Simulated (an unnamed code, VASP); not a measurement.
## One calculation of WC, two programs

```
W C
1.0
     0.00000    2.19268    2.19268
     2.27491    0.00000    2.19268
     2.27491    2.19268    0.00000
W C
1 1
Direct
  0.00000 0.00000 0.00000
  0.50000 0.50000 0.50000
```

Change from the starting cell: strain +0.0375 x Voigt [1, 0, 0, 0, 0, 0], atoms carried along.

Alike in both runs: task single point; functional PBEsol; k mesh 18 × 18 × 18; occupations gaussian, width 0.15 eV; no spin polarisation.

```csv
,VASP,unnamed code
version,VASP 6.6.1,unnamed code
potentials or method,"VASP PAW PBE potentials, release 64 (W_sv, C)","scalar-relativistic, plane waves, PAW"
plane-wave cutoff (eV),520,420
valence electrons in the cell,18,18
```

VASP gave:

| Quantity | Value |
| --- | --- |
| gap on the k mesh at the Fermi level (eV) | none |
| pressure (GPa) | -20.0 |
| traceless stress, the component that is largest in VASP (GPa) | -10.21 |

**Question.** Which values does the unnamed code return?

**Answer.** gap on the k mesh at the Fermi level (eV): none; pressure (GPa): -20.8; traceless stress, the component that is largest in VASP (GPa): -10.13.

VASP's potentials were made for PBE, not for PBEsol. A gap of «none» marks a metal or a gap that the smearing closes.

Neither program's run includes spin-orbit coupling.

How long it took:

- unnamed code: 4.8 s of wall time on 1 thread (processor not recorded), started by `dft run input.yaml --threads 1 --pin off --max-ram 1228MiB --backend cpu --events-out ev --progress --plain --runs-dir out`.

Each run was timed once on a shared host, so it is rough. A time includes anything else that the run computed. The unnamed code was a development build. These times show the scale of the cost.
